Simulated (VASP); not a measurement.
Write the native input for VASP 6.6.1 that does the following.

| Item | Value |
| --- | --- |
| Task | single point |
| Functional | PBEsol |
| Potentials or basis | VASP PAW PBE potentials, release 64 (Au) |
| Cutoff | 520 eV |
| k mesh | 18 × 18 × 10 |
| Occupations | gaussian, width 0.15 eV |
| Spin | no spin polarisation |
| Dipole correction | no |
| Further INCAR settings | ALGO = Fast; EDIFF = 1e-07; NBANDS = 18 |

The structure of Au lies in POSCAR:

```
Au
1.0
    2.9869983627      0.0000000000      0.0000000000
   -1.4934991814      2.5868164632      0.0000000000
    0.0000000000      0.0000000000      4.7336000000
Au
2
Direct
    0.3333333333      0.6666666667      0.7500000000
    0.6666666667      0.3333333333      0.2500000000
```

This isn't the form of Au at room conditions, which is fcc.

This cell differs from its parent crystal: strain +0.030 along x and y, -0.030 along z.

The input as run:

INCAR

```
PREC = Accurate
ENCUT = 520
EDIFF = 1E-7
ISMEAR = 0
SIGMA = 0.15
LREAL = False
LASPH = True
NELM = 100
ALGO = Fast
ISIF = 2
LWAVE = False
LCHARG = False
GGA = PS
NBANDS = 18
```

KPOINTS

```
regular mesh
0
Gamma
  18 18 10
```

Potentials or basis: VASP PAW PBE potentials, release 64 (Au).

Run with:

```sh
$ cat potpaw_PBE.64/Au/POTCAR > POTCAR
$ mpirun -np 1 vasp_std > vasp.out
```

Results of the run:

The pressure is -9.9 GPa and the band gap on the k mesh is zero (bands 11 and 12 overlap by 6.32 eV).

Caveat: the cell differs from its parent crystal (strain +0.030 along x and y, -0.030 along z); the cell stands under tension; the PAW data sets were made with another functional, which shifts forces and pressure a little; spin-orbit coupling is left out, which moves the levels of the heavy elements.

Wall time 88 s on 1 thread of AMD EPYC 7R13 Processor (Zen 3) (shared host), peak memory 0.21 GiB.
